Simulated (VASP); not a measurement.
# YFeS2 (I222) in VASP: relaxation of cell and atoms with PBEsol

Aim: the relaxation of cell and atoms of YFeS2 with PBEsol.

All numbers are computed with VASP 6.6.1; they aren't measurements. Logs are shortened: lines on timing, memory, paths and dates and some standing lists are left out, and cuts for length are marked.

## Step 1: The cell of the first run

It takes space group I222 (No. 23, orthorhombic). Conventional cell: a = 5.601 Å, b = 6.483 Å, c = 11.233 Å, α = 90.00°, β = 90.00°, γ = 90.00°. S (site symmetry 1) has 2 Fe at 2.30 Å and 2 Y at 2.66 to 2.67 Å within 3.0 Å. Y (site symmetry 2) has 4 S at 2.66 to 2.67 Å and 1 Fe at 3.15 Å within 3.5 Å. Fe (site symmetry 222) has 4 S at 2.30 Å and 2 Fe at 2.80 Å within 3.0 Å. Fe (site symmetry 222) has 4 S at 2.30 Å and 2 Fe at 2.80 Å within 3.0 Å.

## Step 2: Relaxation of cell and atoms, PBEsol

Input file INCAR:

```
  ALGO = Normal
  EDIFF = 1E-7
  EDIFFG = -0.01
  ENCUT = 600
  GGA = PS
  IBRION = 2
  ISIF = 3
  ISMEAR = -1
  LASPH = True
  LCHARG = False
  LREAL = False
  LWAVE = False
  NELM = 100
  NSW = 60
  PREC = Accurate
  SIGMA = 0.012
```

Input file KPOINTS:

```
k-points
0
Gamma
  4 4 4
```

Input file POSCAR:

```
YFeS2
1.0
    0.0000000000      0.0000000000      5.6011164600
    6.4827731800      0.0000000000      0.0000000000
    3.2413865900      5.6166745000     -2.8005577200
S Y Fe
4 2 2
Direct
    0.8650000000      0.0850000000      0.2300000000
    0.6350000000      0.9150000000      0.7700000000
    0.1350000000      0.3150000000      0.7700000000
    0.3650000000      0.6850000000      0.2300000000
    0.2800000000      0.7200000000      0.5600000000
    0.7200000000      0.2800000000      0.4400000000
    0.0000000000      0.0000000000      0.0000000000
    0.5000000000      0.0000000000      0.0000000000
```

Potentials or basis: VASP PAW PBE potentials, release 64 (S, Y_sv, Fe).

Run with:

```sh
cat potpaw_PBE.64/S/POTCAR potpaw_PBE.64/Y_sv/POTCAR potpaw_PBE.64/Fe/POTCAR > POTCAR
mpirun -np 1 vasp_std > vasp.out
```

OUTCAR:

```text
EDIFF = 1E-7
   EDIFFG = -0.01
   ENCUT = 600
   GGA = PS
   IBRION = 2
   ISIF = 3
   ISMEAR = -1
   LASPH = True
   LREAL = False
   NELM = 100
   NSW = 60
   PREC = Accurate

 ion  position               nearest neighbor table
   1  0.865  0.085  0.230-   7 2.30   8 2.30   5 2.66   6 2.67
   2  0.635  0.915  0.770-   8 2.30   7 2.30   6 2.66   5 2.67
   3  0.135  0.315  0.770-   7 2.30   8 2.30   6 2.66   5 2.67
   4  0.365  0.685  0.230-   8 2.30   7 2.30   5 2.66   6 2.67
   5  0.280  0.720  0.560-   4 2.66   1 2.66   3 2.67   2 2.67   7 3.15   6 4.34   6 4.34   6 4.34
                             6 4.34
   6  0.720  0.280  0.440-   2 2.66   3 2.66   1 2.67   4 2.67   7 3.15   5 4.34   5 4.34   5 4.34
                             5 4.34
   7  0.000  0.000  0.000-   1 2.30   3 2.30   2 2.30   4 2.30   8 2.80   8 2.80   6 3.15   5 3.15

   8  0.500  0.000  0.000-   2 2.30   4 2.30   3 2.30   1 2.30   7 2.80   7 2.80

  LATTYP: Found a body centered orthorhombic cell.
 ALAT       =     5.6011164600
 B/A-ratio  =     1.1574073180
 C/A-ratio  =     2.0055553353

  Lattice vectors:

 A1 = (   3.2413865900,  -5.6166745000,   2.8005577200)
 A2 = (  -3.2413865900,  -5.6166745000,  -2.8005587400)
 A3 = (   3.2413865900,   5.6166745000,  -2.8005577200)

Analysis of symmetry for initial positions (statically):
=====================================================================
 Subroutine PRICEL returns:
 Original cell was already a primitive cell.

 Routine SETGRP: Setting up the symmetry group for a
 body centered orthorhombic supercell.

 Subroutine GETGRP returns: Found  4 space group operations
 (whereof  4 operations were pure point group operations)
 out of a pool of  8 trial point group operations.

The static configuration has the point symmetry D_2 .

Analysis of symmetry for dynamics (positions and initial velocities):
=====================================================================
 Subroutine PRICEL returns:
 Original cell was already a primitive cell.

 Routine SETGRP: Setting up the symmetry group for a
 body centered orthorhombic supercell.

 Subroutine GETGRP returns: Found  4 space group operations
 (whereof  4 operations were pure point group operations)
 out of a pool of  8 trial point group operations.

The dynamic configuration has the point symmetry D_2 .

 Subroutine INISYM returns: Found  4 space group operations
 (whereof  4 operations are pure point group operations),
 and found     1 'primitive' translations

----------------------------------------------------------------------------------------

                                     Primitive cell

  volume of cell :     203.9458

  direct lattice vectors                    reciprocal lattice vectors
     0.000000000  0.000000000  5.601116460     0.000000000  0.089020631  0.178535834
     6.482773180  0.000000000  0.000000000     0.154254973 -0.089020647  0.000000000
     3.241386590  5.616674500 -2.800557720     0.000000000  0.178041295  0.000000000

  length of vectors
     5.601116460  6.482773180  7.063762666     0.199498664  0.178099052  0.178041295

  position of ions in fractional coordinates (direct lattice)
     0.865000000  0.085000000  0.230000000
     0.635000000  0.915000000  0.770000000
     0.135000000  0.315000000  0.770000000
     0.365000000  0.685000000  0.230000000
     0.280000000  0.720000000  0.560000000
     0.720000000  0.280000000  0.440000000
     0.000000000  0.000000000  0.000000000
     0.500000000  0.000000000  0.000000000

  ion indices of the primitive-cell ions
   primitive index   ion index
                 1           1
                 2           2
                 3           3
                 4           4
                 5           5
                 6           6
                 7           7
                 8           8

----------------------------------------------------------------------------------------

 KPOINTS: k-points

Automatic generation of k-mesh.
 Grid dimensions read from file:
 generate k-points for:    4    4    4

 Generating k-lattice:

  Cartesian coordinates                     Fractional coordinates (reciprocal lattice)
     0.000000000  0.022255158  0.044633959     0.250000000  0.000000000  0.000000000
     0.038563743 -0.022255162  0.000000000     0.000000000  0.250000000  0.000000000
     0.000000000  0.044510324  0.000000000     0.000000000  0.000000000  0.250000000

  Length of vectors
     0.049874666  0.044524763  0.044510324

  Shift w.r.t. Gamma in fractional coordinates (k-lattice)
     0.000000000  0.000000000  0.000000000

 Subroutine IBZKPT returns following result:
 ===========================================

 Found     18 irreducible k-points:

 Following reciprocal coordinates:
            Coordinates               Weight
  0.000000  0.000000  0.000000      1.000000
  0.250000  0.000000  0.000000      4.000000
  0.500000  0.000000  0.000000      2.000000
  0.000000  0.250000 -0.000000      4.000000
  0.250000  0.250000  0.000000      4.000000
  0.500000  0.250000  0.000000      8.000000
[... 10 lines left out ...]
  0.250000 -0.250000  0.250000      4.000000
  0.000000  0.000000  0.500000      1.000000
   k-points           NKPTS =     18   k-points in BZ     NKDIM =     18   number of bands    NBANDS=     37
   number of dos      NEDOS =    301   number of ions     NIONS =      8
   total plane-waves  NPLWV = 145152
   dimension x,y,z NGX =    48 NGY =   54 NGZ =   56
   dimension x,y,z NGXF=    96 NGYF=  108 NGZF=  112
   ions per type =               4   2   2
   NGX,Y,Z   is equivalent  to a cutoff of  14.25, 13.85, 13.18 a.u.
   NGXF,Y,Z  is equivalent  to a cutoff of  28.49, 27.70, 26.36 a.u.
 SYSTEM =  unknown system
   PREC   = accura    normal or accurate (medium, high low for compatibility)
   ISTART =      0    job   : 0-new  1-cont  2-samecut
   ICHARG =      2    charge: 1-file 2-atom 10-const
   ISPIN  =      1    spin polarized calculation?
   LNONCOLLINEAR =      F non collinear calculations
   LSORBIT =      F    spin-orbit coupling
   LASPH  =      T    aspherical Exc in radial PAW
   ENCUT  =  600.0 eV  44.10 Ry    6.64 a.u.  11.19 12.95 14.11*2*pi/ulx,y,z
   NELM   =    100;   NELMIN=  2; NELMDL= -5     # of ELM steps
   EDIFF  = 0.1E-06   stopping-criterion for ELM
   LREAL  =      F    real-space projection
   EDIFFG = -.1E-01   stopping-criterion for IOM
   NSW    =     60    number of steps for IOM
   IBRION =      2    ionic relax: 0-MD 1-quasi-New 2-CG
   NFREE  =      1    steps in history (QN), initial steepest desc. (CG)
   ISIF   =      3    stress and relaxation
   ISYM   =      2    0-nonsym 1-usesym 2-fastsym
   POTIM  = 0.5000    time-step for ionic-motion
   TEBEG  =    0.0;   TEEND  =   0.0 temperature during run
   PSTRESS=    0.0 pullay stress
   NELECT =      62.0000    total number of electrons
   NUPDOWN=      -1.0000    fix difference up-down
   EMIN   =  10.00;   EMAX   =-10.00  energy-range for DOS
   EFERMI =   0.00;   METHOD = LEGACY
   ISMEAR =    -1;   SIGMA  =   0.01  broadening in eV -4-tet -1-fermi 0-gaus
   EFERMI_NEDOS =   21; number of points for ismear=-14 and -15
   IALGO  =     38    algorithm
   IMIX   =      4    mixing-type and parameters
     AMIX     =   0.40;   BMIX     =  1.00
     AMIX_MAG =   1.60;   BMIX_MAG =  1.00
  volume/ion in A,a.u.               =      25.49       172.04
  Fermi-wavevector in a.u.,A,eV,Ry     =   1.100780  2.080172 16.486403  1.211716
  Thomas-Fermi vector in A             =   2.237197
   LORBIT       =      0    0 simple, 1 ext, 2 COOP (PROOUT), +10 PAW based schemes
   GGA     = PS    functional components
   LHFCALC =     F    Hartree Fock is set to
   AEXX    =    0.0000 exact exchange contribution
   IVDW    =     0    specifies the selected vdW correction
   LEPSILON=     F    determine dielectric tensor
   LRPA    =     F    only Hartree local field effects (RPA)
 conjugate gradient relaxation of ions
 non-spin polarized calculation
  energy-cutoff  :      600.00
  volume of cell :      203.95
 maximum number of plane-waves:      6832
 NGX is ok and might be reduce to    48
   NGX = 23   NGY = 25   NGZ = 29

--------------------------------------- Ionic step        1  -------------------------------------------

 number of electron      62.0000004 magnetization

 Free energy of the ion-electron system (eV)
  ---------------------------------------------------
  ext. energy  EPLUGINS =         0.00000000
  ---------------------------------------------------
  free energy    TOTEN  =       -55.86606747 eV

  energy without entropy =      -55.86146544  energy(sigma->0) =      -55.86376645

------------------------ aborting loop because EDIFF is reached ----------------------------------------

  FORCE on cell =-STRESS in cart. coord.  units (eV):
  Direction    XX          YY          ZZ          XY          YZ          ZX
  --------------------------------------------------------------------------------------
  -------------------------------------------------------------------------------------
  Total       -9.5504167    -10.4919318    -14.2731524      0.0000000     -0.0000010      0.0000000
  in kB      -75.0271096    -82.4235574   -112.1284449      0.0000000     -0.0000075      0.0000000
  external PRESSURE =     -89.8597040 kB  Pullay stress =       0.0000000 kB
[... 107 lines left out ...]
  FREE ENERGIE OF THE ION-ELECTRON SYSTEM (eV)
  ---------------------------------------------------
  free  energy   TOTEN  =       -56.8021569998 eV

  energy  without entropy=      -56.7978934015  energy(sigma->0) =      -56.80002520

 E-fermi :   4.3356     XC(G=0):  -9.6883

 val. band max:        4.3235779032   @ k =   0.0000   0.0000   0.5000
 cond. band min:       4.3704518664   @ k =   0.2500   0.2500   0.0000
 fundamental gap:      0.0468739632
 Fermi energy:         4.3355576362

 k-point     1 :       0.0000    0.0000    0.0000
  band No.  band energies     occupation
      1     -38.5781      2.00000
      2     -38.5697      2.00000
      3     -18.8140      2.00000
      4     -18.7705      2.00000
      5     -18.7124      2.00000
      6     -18.6789      2.00000
[... 709 lines left out ...]
     36       6.1447      0.00000
     37       6.4092      0.00000

[... ionic steps 4 to 21 ...]

--------------------------------------- Ionic step       22  -------------------------------------------

 number of electron      62.0000001 magnetization

------------------------ aborting loop because EDIFF is reached ----------------------------------------

  FORCE on cell =-STRESS in cart. coord.  units (eV):
  Direction    XX          YY          ZZ          XY          YZ          ZX
  --------------------------------------------------------------------------------------
  -------------------------------------------------------------------------------------
  Total        0.0185854      0.0389546      0.0960388      0.0000000      0.0000000     -0.0000000
  in kB        0.1716480      0.3597719      0.8869822      0.0000000      0.0000000     -0.0000000
  external PRESSURE =       0.4728007 kB  Pullay stress =       0.0000000 kB
[... 69 lines left out ...]
  energy  without entropy=      -57.0523425699  energy(sigma->0) =      -57.05366393

--------------------------------------- Ionic step       24  -------------------------------------------

 number of electron      62.0000001 magnetization

 Free energy of the ion-electron system (eV)
  ---------------------------------------------------
  ext. energy  EPLUGINS =         0.00000000
  ---------------------------------------------------
  free energy    TOTEN  =       -57.05500586 eV

  energy without entropy =      -57.05236373  energy(sigma->0) =      -57.05368479

 E-fermi :   4.3428     XC(G=0):  -9.7083

 val. band max:        4.3359953175   @ k =   0.0000   0.0000   0.5000
 cond. band min:       4.3744030801   @ k =   0.2500   0.2500   0.0000
 fundamental gap:      0.0384077626
 Fermi energy:         4.3428332601

 k-point     1 :       0.0000    0.0000    0.0000
  band No.  band energies     occupation
      1     -38.5389      2.00000
      2     -38.5298      2.00000
      3     -18.7814      2.00000
      4     -18.7364      2.00000
      5     -18.6784      2.00000
      6     -18.6392      2.00000
[... 744 lines left out ...]
  FREE ENERGIE OF THE ION-ELECTRON SYSTEM (eV)
  ---------------------------------------------------
  free  energy   TOTEN  =       -57.0550058604 eV

  energy  without entropy=      -57.0523637264  energy(sigma->0) =      -57.05368479

 reached required accuracy - stopping structural energy minimisation
```

It took 50 min on 1 thread of Intel Xeon Platinum 8488C (Sapphire Rapids), shared host; peak memory 0.48 GiB.

Results:

```
Free energy                           : -57.0550 eV
Relaxed volume                        : 21.69 Å³/atom
Relaxed cell                          : a = 5.010 Å, b = 6.453 Å, c = 6.745 Å, α = 61.42°, β = 111.80°, γ = 90.00°
Space group after relaxing (to 0.1 Å) : I222 (No. 23)
Energy gained by relaxing             : 148.6 meV/atom
Ionic steps                           : 24
Pressure after relaxing               : 0.0 GPa
Largest force after relaxing          : 0.008 eV/Å
Band gap on the k mesh                : zero (bands 31 and 32 overlap by 0.48 eV)
```

Forces on the atoms (eV/Å):
```
S   -0.001 -0.003 -0.008
S    0.001  0.003 -0.008
S   -0.001  0.003  0.008
S    0.001 -0.003  0.008
Y    0.000  0.001  0.000
Y    0.000 -0.001  0.000
Fe   0.000  0.000  0.000
Fe   0.000  0.000  0.000
```

The path:
```
step  energy change (eV)  largest force (eV/Å)  pressure (GPa)  volume (Å³)
   1              0.0000                0.9490           -8.99       203.95
   2             -0.5944                1.3902            8.85       164.54
   3             -0.9361                0.6595            0.32       177.68
   4             -1.0654                0.3411            0.31       176.55
   5             -1.0995                0.3587            0.45       175.61
   6             -1.1402                0.2566           -0.72       176.99
   7             -1.1460                0.2775           -1.26       177.66
   8             -1.1712                0.1216           -0.28       175.26
   9             -1.1737                0.1619            0.14       174.26
  10             -1.1796                0.1218            0.05       174.23
  11             -1.1858                0.0492           -0.17       174.15
  12             -1.1865                0.0429            0.20       173.45
  13             -1.1865                0.0353            0.12       173.59
  14             -1.1872                0.0299            0.03       173.68
  15             -1.1874                0.0527           -0.05       173.78
  16             -1.1881                0.0426           -0.02       173.65
  17             -1.1885                0.0232            0.05       173.41
  18             -1.1887                0.0214           -0.07       173.63
  19             -1.1887                0.0211           -0.10       173.67
  20             -1.1888                0.0171           -0.06       173.62
  21             -1.1889                0.0142           -0.03       173.58
  22             -1.1889                0.0164            0.05       173.48
  23             -1.1889                0.0132            0.00       173.54
  24             -1.1889                0.0083            0.00       173.53
```

Final structure:
```yaml
crystal:
  lattice:
    - [0.00000, 0.00000, 5.01016]
    - [6.45331, 0.00000, 0.00000]
    - [3.22665, 5.36720, -2.50508]
  atoms:
    - { symbol: S, position: [0.86083, 0.10430, 0.21084] }
    - { symbol: S, position: [0.64999, 0.89570, 0.78916] }
    - { symbol: S, position: [0.13917, 0.31513, 0.78916] }
    - { symbol: S, position: [0.35001, 0.68487, 0.21084] }
    - { symbol: Y, position: [0.27915, 0.72085, 0.55830] }
    - { symbol: Y, position: [0.72085, 0.27915, 0.44170] }
    - { symbol: Fe, position: [0.00000, 0.00000, 0.00000] }
    - { symbol: Fe, position: [0.50000, 0.00000, 0.00000] }
```

Levels at points of the mesh, in eV from the Fermi level:
```tsv
k point	band 29	band 30	band 31	band 32	band 33	band 34
(0.00, 0.00, 0.00)	-0.59	-0.47	-0.33	-0.22	0.58	0.69
(0.50, 0.00, 0.00)	-0.80	-0.39	0.12	0.30	0.42	0.50
(0.00, 0.50, 0.00)	-0.47	-0.31	-0.24	-0.17	0.22	0.77
(0.50, 0.50, 0.00)	-0.67	-0.36	0.17	0.46	0.59	0.62
(0.00, 0.00, 0.50)	-0.62	-0.61	-0.14	-0.01	0.27	0.89
```

Caveat: the PAW data sets were made with another functional, which shifts forces and pressure a little; the run has no spin polarisation. With open d or f shells a metallic result of PBEsol can be an artefact of self-interaction; +U or a hybrid may open a gap.

The gap in the log of VASP goes by the Fermi energy; the results here count the filled bands.